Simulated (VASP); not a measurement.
# ZrB2 (Cmmm) in VASP: single point with PBE

Aim: the single point of ZrB2 with PBE.

All numbers are computed with VASP 6.6.1; they aren't measurements. Logs are shortened: lines on timing, memory, paths and dates and some standing lists are left out, and cuts for length are marked.

### 1 The cell of the first run

The structure is orthorhombic, space group Cmmm (No. 65). The conventional cell has a = 4.692 Å, b = 6.282 Å, c = 2.979 Å, α = 90.00°, β = 90.00°, γ = 90.00°. Zr (site symmetry mmm) has 6 B at 2.35 to 2.48 Å and 2 Zr at 2.98 Å within 3.1 Å. Within 2.1 Å of B (site symmetry m2m) lie 1 B at 1.58 Å.

The cell was generated, and may not be a known phase.

### 2 Single point, PBE

INCAR reads:

```
PREC     = Accurate       # precision mode
ENCUT    = 500            # plane-wave cutoff, eV
EDIFF    = 1E-6           # SCF threshold, eV
ISMEAR   = 0              # smearing method
SIGMA    = 0.2            # smearing width, eV
LREAL    = False          # projectors in reciprocal space
LASPH    = True           # aspherical terms in the spheres
NELM     = 120            # most SCF steps
ALGO     = Normal         # electronic algorithm
ISIF     = 2              # what is computed and relaxed
LWAVE    = False          # write WAVECAR
LCHARG   = False          # write CHGCAR
GGA      = PE             # functional
NBANDS   = 27             # bands
GGA_COMPAT= False
```

KPOINTS reads:

```
regular mesh
0
Gamma
  4 3 4
```

POSCAR reads:

```
ZrB2
1.0
    4.6919136063      0.0000000000      0.0000000000
    0.0000000000      6.2822399619      0.0000000000
    0.0000000000      0.0000000000      2.9791665445
Zr B
2 4
Direct
    0.5000000000      0.0000000000      0.5000000000
    0.0000000000      0.5000000000      0.5000000000
    0.5000054047      0.3738571249      0.5000000000
    0.4999945953      0.6261428751      0.5000000000
    0.0000054047      0.1261428751      0.5000000000
    0.9999945953      0.8738571249      0.5000000000
```

Potentials or basis: VASP PAW PBE potentials, release 64 (Zr_sv, B).

On the command line:

```
$ cat potpaw_PBE.64/Zr_sv/POTCAR potpaw_PBE.64/B/POTCAR > POTCAR
$ mpirun -np 1 vasp_std > vasp.out
```

OUTCAR:

```text
PREC = Accurate
   ENCUT = 500
   EDIFF = 1E-6
   ISMEAR = 0
   LREAL = False
   LASPH = True
   NELM = 120
   ISIF = 2
   GGA = PE

 ion  position               nearest neighbor table
   1  0.500  0.000  0.500-   3 2.35   4 2.35   5 2.48   6 2.48   5 2.48   6 2.48
   2  0.000  0.500  0.500-   5 2.35   6 2.35   3 2.48   4 2.48   3 2.48   4 2.48
   3  0.500  0.374  0.500-   4 1.58   1 2.35   2 2.48   2 2.48
   4  0.500  0.626  0.500-   3 1.58   1 2.35   2 2.48   2 2.48
   5  0.000  0.126  0.500-   6 1.58   2 2.35   1 2.48   1 2.48
   6  1.000  0.874  0.500-   5 1.58   2 2.35   1 2.48   1 2.48

  LATTYP: Found a simple orthorhombic cell.
 ALAT       =     2.9791665445
 B/A-ratio  =     1.5749081282
 C/A-ratio  =     2.1087239898

  Lattice vectors:

 A1 = (   0.0000000000,   0.0000000000,   2.9791665445)
 A2 = (   4.6919136063,   0.0000000000,   0.0000000000)
 A3 = (   0.0000000000,   6.2822399619,   0.0000000000)

Analysis of symmetry for initial positions (statically):
=====================================================================
 Subroutine PRICEL returns:
 Original cell was already a primitive cell.

 Routine SETGRP: Setting up the symmetry group for a
 simple orthorhombic supercell.

 Subroutine GETGRP returns: Found  8 space group operations
 (whereof  4 operations were pure point group operations)
 out of a pool of  8 trial point group operations.

The static configuration has the point symmetry C_2h.
 The point group associated with its full space group is D_2h.

Analysis of symmetry for dynamics (positions and initial velocities):
=====================================================================
 Subroutine PRICEL returns:
 Original cell was already a primitive cell.

 Routine SETGRP: Setting up the symmetry group for a
 simple orthorhombic supercell.

 Subroutine GETGRP returns: Found  8 space group operations
 (whereof  4 operations were pure point group operations)
 out of a pool of  8 trial point group operations.

The dynamic configuration has the point symmetry C_2h.
 The point group associated with its full space group is D_2h.

 Subroutine INISYM returns: Found  8 space group operations
 (whereof  4 operations are pure point group operations),
 and found     1 'primitive' translations

----------------------------------------------------------------------------------------

                                     Primitive cell

  volume of cell :      87.8131

  direct lattice vectors                    reciprocal lattice vectors
     4.691913606  0.000000000  0.000000000     0.213132654  0.000000000  0.000000000
     0.000000000  6.282239962  0.000000000     0.000000000  0.159178893  0.000000000
     0.000000000  0.000000000  2.979166544     0.000000000  0.000000000  0.335664349

  length of vectors
     4.691913606  6.282239962  2.979166544     0.213132654  0.159178893  0.335664349

  position of ions in fractional coordinates (direct lattice)
     0.500000000  0.000000000  0.500000000
     0.000000000  0.500000000  0.500000000
     0.500005405  0.373857125  0.500000000
     0.499994595  0.626142875  0.500000000
     0.000005405  0.126142875  0.500000000
     0.999994595  0.873857125  0.500000000

  ion indices of the primitive-cell ions
   primitive index   ion index
                 1           1
                 2           2
                 3           3
                 4           4
                 5           5
                 6           6

----------------------------------------------------------------------------------------

 KPOINTS: regular mesh

Automatic generation of k-mesh.
 Grid dimensions read from file:
 generate k-points for:    4    3    4

 Generating k-lattice:

  Cartesian coordinates                     Fractional coordinates (reciprocal lattice)
     0.053283164  0.000000000  0.000000000     0.250000000  0.000000000  0.000000000
     0.000000000  0.053059631  0.000000000     0.000000000  0.333333333  0.000000000
     0.000000000  0.000000000  0.083916087     0.000000000  0.000000000  0.250000000

  Length of vectors
     0.053283164  0.053059631  0.083916087

  Shift w.r.t. Gamma in fractional coordinates (k-lattice)
     0.000000000  0.000000000  0.000000000

 Subroutine IBZKPT returns following result:
 ===========================================

 Found     18 irreducible k-points:

 Following reciprocal coordinates:
            Coordinates               Weight
  0.000000  0.000000  0.000000      1.000000
  0.250000  0.000000  0.000000      2.000000
  0.500000  0.000000  0.000000      1.000000
  0.000000  0.333333  0.000000      2.000000
  0.250000  0.333333  0.000000      4.000000
  0.500000  0.333333  0.000000      2.000000
[... 10 lines left out ...]
  0.250000  0.333333  0.500000      4.000000
  0.500000  0.333333  0.500000      2.000000
   k-points           NKPTS =     18   k-points in BZ     NKDIM =     18   number of bands    NBANDS=     27
   number of dos      NEDOS =    301   number of ions     NIONS =      6
   total plane-waves  NPLWV =  41472
   dimension x,y,z NGX =    36 NGY =   48 NGZ =   24
   dimension x,y,z NGXF=    72 NGYF=   96 NGZF=   48
   ions per type =               2   4
   NGX,Y,Z   is equivalent  to a cutoff of  12.76, 12.70, 13.39 a.u.
   NGXF,Y,Z  is equivalent  to a cutoff of  25.51, 25.40, 26.79 a.u.
 SYSTEM =  unknown system
   PREC   = accura    normal or accurate (medium, high low for compatibility)
   ISTART =      0    job   : 0-new  1-cont  2-samecut
   ICHARG =      2    charge: 1-file 2-atom 10-const
   ISPIN  =      1    spin polarized calculation?
   LNONCOLLINEAR =      F non collinear calculations
   LSORBIT =      F    spin-orbit coupling
   LASPH  =      T    aspherical Exc in radial PAW
   ENCUT  =  500.0 eV  36.75 Ry    6.06 a.u.   8.55 11.45  5.43*2*pi/ulx,y,z
   NELM   =    120;   NELMIN=  2; NELMDL= -5     # of ELM steps
   EDIFF  = 0.1E-05   stopping-criterion for ELM
   LREAL  =      F    real-space projection
   EDIFFG = 0.1E-04   stopping-criterion for IOM
   NSW    =      0    number of steps for IOM
   IBRION =     -1    ionic relax: 0-MD 1-quasi-New 2-CG
   NFREE  =      0    steps in history (QN), initial steepest desc. (CG)
   ISIF   =      2    stress and relaxation
   ISYM   =      2    0-nonsym 1-usesym 2-fastsym
   POTIM  = 0.5000    time-step for ionic-motion
   TEBEG  =    0.0;   TEEND  =   0.0 temperature during run
   PSTRESS=    0.0 pullay stress
   NELECT =      36.0000    total number of electrons
   NUPDOWN=      -1.0000    fix difference up-down
   EMIN   =  10.00;   EMAX   =-10.00  energy-range for DOS
   EFERMI =   0.00;   METHOD = LEGACY
   ISMEAR =     0;   SIGMA  =   0.20  broadening in eV -4-tet -1-fermi 0-gaus
   EFERMI_NEDOS =   21; number of points for ismear=-14 and -15
   IALGO  =     38    algorithm
   IMIX   =      4    mixing-type and parameters
     AMIX     =   0.40;   BMIX     =  1.00
     AMIX_MAG =   1.60;   BMIX_MAG =  1.00
  volume/ion in A,a.u.               =      14.64        98.77
  Fermi-wavevector in a.u.,A,eV,Ry     =   1.216156  2.298201 20.123493  1.479035
  Thomas-Fermi vector in A             =   2.351519
   LORBIT       =      0    0 simple, 1 ext, 2 COOP (PROOUT), +10 PAW based schemes
   GGA     = PE    functional components
   LHFCALC =     F    Hartree Fock is set to
   AEXX    =    0.0000 exact exchange contribution
   IVDW    =     0    specifies the selected vdW correction
   LEPSILON=     F    determine dielectric tensor
   LRPA    =     F    only Hartree local field effects (RPA)
 non-spin polarized calculation
 Gauss-broadening in eV      SIGMA  =   0.20
  energy-cutoff  :      500.00
  volume of cell :       87.81
 maximum number of plane-waves:      2259
 NGX is ok and might be reduce to    36

 number of electron      36.0000003 magnetization

 Free energy of the ion-electron system (eV)
  ---------------------------------------------------
  ext. energy  EPLUGINS =         0.00000000
  ---------------------------------------------------
  free energy    TOTEN  =       -38.73683534 eV

  energy without entropy =      -38.68113059  energy(sigma->0) =      -38.70898297

 E-fermi :   6.0302     XC(G=0): -10.6268

 val. band max:        6.0209030247   @ k =   0.0000   0.3333   0.0000
 cond. band min:       6.0761756809   @ k =   0.0000   0.0000   0.2500
 fundamental gap:      0.0552726562
 Fermi energy:         6.0302045758

 k-point     1 :       0.0000    0.0000    0.0000
  band No.  band energies     occupation
      1     -42.6004      2.00000
      2     -42.5920      2.00000
      3     -20.6669      2.00000
      4     -20.6649      2.00000
      5     -20.6039      2.00000
      6     -20.5344      2.00000
[... 19 lines left out ...]
     26       9.9214      0.00000
     27      11.2840      0.00000

 k-point     2 :       0.2500    0.0000    0.0000
  band No.  band energies     occupation
      1     -42.5991      2.00000
      2     -42.5931      2.00000
      3     -20.6680      2.00000
      4     -20.6460      2.00000
      5     -20.6235      2.00000
      6     -20.5537      2.00000
[... 19 lines left out ...]
     26      10.9547      0.00000
     27      12.9075      0.00000

 k-point     3 :       0.5000    0.0000    0.0000
  band No.  band energies     occupation
      1     -42.5960      2.00000
      2     -42.5960      2.00000
      3     -20.6560      2.00000
      4     -20.6560      2.00000
      5     -20.5999      2.00000
      6     -20.5999      2.00000
[... 19 lines left out ...]
     26      10.8131      0.00000
     27      11.7309      0.00000

 k-point     4 :       0.0000    0.3333    0.0000
  band No.  band energies     occupation
      1     -42.5983      2.00000
      2     -42.5941      2.00000
      3     -20.6513      2.00000
      4     -20.6329      2.00000
      5     -20.6197      2.00000
      6     -20.5676      2.00000
[... 19 lines left out ...]
     26      10.5827      0.00000
     27      11.0805      0.00000

 k-point     5 :       0.2500    0.3333    0.0000
  band No.  band energies     occupation
      1     -42.5976      2.00000
      2     -42.5946      2.00000
      3     -20.6783      2.00000
      4     -20.6509      2.00000
      5     -20.6015      2.00000
      6     -20.5606      2.00000
[... 19 lines left out ...]
     26      11.2030      0.00000
     27      11.2373      0.00000

 k-point     6 :       0.5000    0.3333    0.0000
  band No.  band energies     occupation
      1     -42.5960      2.00000
      2     -42.5960      2.00000
      3     -20.6841      2.00000
      4     -20.6841      2.00000
      5     -20.5714      2.00000
      6     -20.5714      2.00000
[... 264 lines left out ...]
      1     -42.4854      2.00000
      2     -42.4854      2.00000
      3     -21.3304      2.00000
      4     -21.3304      2.00000
      5     -20.5360      2.00000
      6     -20.5360      2.00000
[... 19 lines left out ...]
     26      10.3201      0.00000
     27      10.6637      0.00000

 k-point    16 :       0.0000    0.3333    0.5000
  band No.  band energies     occupation
      1     -42.4875      2.00000
      2     -42.4836      2.00000
      3     -21.3373      2.00000
      4     -21.3271      2.00000
      5     -20.5344      2.00000
      6     -20.5117      2.00000
[... 19 lines left out ...]
     26       9.3655      0.00000
     27      11.5499      0.00000

 k-point    17 :       0.2500    0.3333    0.5000
  band No.  band energies     occupation
      1     -42.4868      2.00000
      2     -42.4841      2.00000
      3     -21.3349      2.00000
      4     -21.3277      2.00000
      5     -20.5552      2.00000
      6     -20.5313      2.00000
[... 19 lines left out ...]
     26       8.7973      0.00000
     27      12.2091      0.00000

 k-point    18 :       0.5000    0.3333    0.5000
  band No.  band energies     occupation
      1     -42.4854      2.00000
      2     -42.4854      2.00000
      3     -21.3304      2.00000
      4     -21.3304      2.00000
      5     -20.5593      2.00000
      6     -20.5593      2.00000
[... 19 lines left out ...]
     26       9.3942      0.00000
     27      11.4690      0.00000

------------------------ aborting loop because EDIFF is reached ----------------------------------------

  FORCE on cell =-STRESS in cart. coord.  units (eV):
  Direction    XX          YY          ZZ          XY          YZ          ZX
  --------------------------------------------------------------------------------------
  -------------------------------------------------------------------------------------
  Total        0.0802613      0.0489509      0.0127411     -0.0000000      0.0000000      0.0000000
  in kB        1.4643928      0.8931249      0.2324662     -0.0000000      0.0000000      0.0000000
  external PRESSURE =       0.8633280 kB  Pullay stress =       0.0000000 kB

 VOLUME and BASIS-vectors are now :
 -----------------------------------------------------------------------------
  energy-cutoff  :      500.00
  volume of cell :       87.81
      direct lattice vectors                 reciprocal lattice vectors
     4.691913606  0.000000000  0.000000000     0.213132654  0.000000000  0.000000000
     0.000000000  6.282239962  0.000000000     0.000000000  0.159178893  0.000000000
     0.000000000  0.000000000  2.979166544     0.000000000  0.000000000  0.335664349

 POSITION                                       TOTAL-FORCE (eV/Angst)
 -----------------------------------------------------------------------------------
      2.34596      0.00000      1.48958         0.000000      0.000000      0.000000
      0.00000      3.14112      1.48958         0.000000      0.000000      0.000000
      2.34598      2.34866      1.48958        -0.000185     -0.022449     -0.000000
      2.34593      3.93358      1.48958         0.000185      0.022449      0.000000
      0.00003      0.79246      1.48958        -0.000185      0.022449      0.000000
      4.69189      5.48978      1.48958         0.000185     -0.022449     -0.000000
 -----------------------------------------------------------------------------------
    total drift:                                0.000000      0.000000      0.000000

  FREE ENERGIE OF THE ION-ELECTRON SYSTEM (eV)
  ---------------------------------------------------
  free  energy   TOTEN  =       -38.7368353431 eV

  energy  without entropy=      -38.6811305926  energy(sigma->0) =      -38.70898297
```

Wall time 45 s (1 thread of Intel Xeon 8481C, shared host); peak memory 0.2 GiB.

Results:

| Quantity | Value |
| --- | --- |
| Free energy | -38.7368 eV |
| Pressure | 0.1 GPa |
| Largest force | 0.022 eV/Å |
| Band gap on the k mesh | zero (bands 18 and 19 overlap by 1.92 eV) |

Forces in eV/Å, atoms in the order of the input:
```
Zr   0.000  0.000  0.000
Zr   0.000  0.000  0.000
B    0.000 -0.022  0.000
B    0.000  0.022  0.000
B    0.000  0.022  0.000
B    0.000 -0.022  0.000
```

Stress tensor (GPa, compression positive):
```
0.15 0.00 0.00
0.00 0.09 0.00
0.00 0.00 0.02
```

Levels at points of the mesh, in eV from the Fermi level:
```
           k point  band 14  band 15  band 16  band 17  band 18  band 19  band 20  band 21  band 22  band 23
(0.00, 0.00, 0.00)    -2.45    -1.72    -1.63    -1.17    -1.15     0.36     2.05     2.22     2.48     3.06
(0.50, 0.00, 0.00)    -4.14    -2.09    -2.09    -1.54    -1.54     1.43     1.43     3.10     3.10     3.19
(0.00, 0.00, 0.50)    -2.73    -2.07    -1.74    -0.99    -0.84    -0.45     0.12     0.25     0.59     1.50
(0.50, 0.00, 0.50)    -2.94    -2.84    -2.84    -1.49    -1.49    -1.38    -1.38     2.49     2.49     4.01
```

Caveat: the k points lie up to 0.53 Å⁻¹ apart, too coarse for converged energies and pressures of a metal.

The gap in the log of VASP goes by the Fermi energy; the results here count the filled bands.